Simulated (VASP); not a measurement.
Set up this calculation in VASP 6.6.1, as the native input.

| Quantity | Value |
| --- | --- |
| Task | relaxation of cell and atoms |
| Functional | PBE |
| Potentials or basis | VASP PAW PBE potentials, release 64 (Ge_d, Co) |
| Cutoff | 600 eV |
| k mesh | 10 × 10 × 10 |
| Occupations | gaussian, width 0.1 eV |
| Spin | no spin polarisation |
| Dipole correction | no |
| Further INCAR settings | ALGO = Normal; EDIFF = 1e-07; IBRION = 2; EDIFFG = -0.01; NSW = 80; ISIF = 3 |

The structure of CoGe3 lies in POSCAR:

```
CoGe3
1.0
    3.9922210234      0.0000000000      0.0000000000
    0.0000000000      3.9922210234      0.0000000000
    0.0000000000      0.0000000000      3.9922210234
Ge Co
3 1
Direct
    0.0000000000      0.5000000000      0.5000000000
    0.5000000000      0.0000000000      0.5000000000
    0.5000000000      0.5000000000      0.0000000000
    0.0000000000      0.0000000000      0.0000000000
```

These files were run (other wordings do the same):

INCAR

```
SYSTEM = CoGe3
PREC = Accurate
ENCUT = 600
EDIFF = 1E-7
ISMEAR = 0
SIGMA = 0.1
LREAL = .FALSE.
LASPH = .TRUE.
NELM = 80
ALGO = Normal
ISIF = 3
LWAVE = .FALSE.
LCHARG = .FALSE.
GGA = PE
IBRION = 2
NSW = 80
EDIFFG = -0.01
```

KPOINTS

```
regular mesh
0
G
  10 10 10
  0 0 0
```

Potentials or basis: VASP PAW PBE potentials, release 64 (Ge_d, Co).

The run is started by

```sh
$ cat potpaw_PBE.64/Ge_d/POTCAR potpaw_PBE.64/Co/POTCAR > POTCAR
$ mpirun -np 1 vasp_std > vasp.out
```

It gave:

| Item | Value |
| --- | --- |
| Relaxed volume | 15.93 Å³/atom |
| Relaxed cell | a = 3.994 Å, b = 3.994 Å, c = 3.994 Å, α = 90.00°, β = 90.00°, γ = 90.00° |
| Space group after relaxing (to 0.1 Å) | Pm-3m (No. 221) |
| Energy gained by relaxing | 0.0 meV/atom |
| Ionic steps | 2 |
| Pressure after relaxing | -0.1 GPa |
| Band gap on the k mesh | zero (an odd number of electrons rules out a gap without spin polarisation) |

Caveat: the run has no spin polarisation.

Wall time 2.1 min on 1 thread of Intel(R) Xeon(R) 6975P-C (Granite Rapids), with other jobs on the host, peak memory 0.25 GiB.
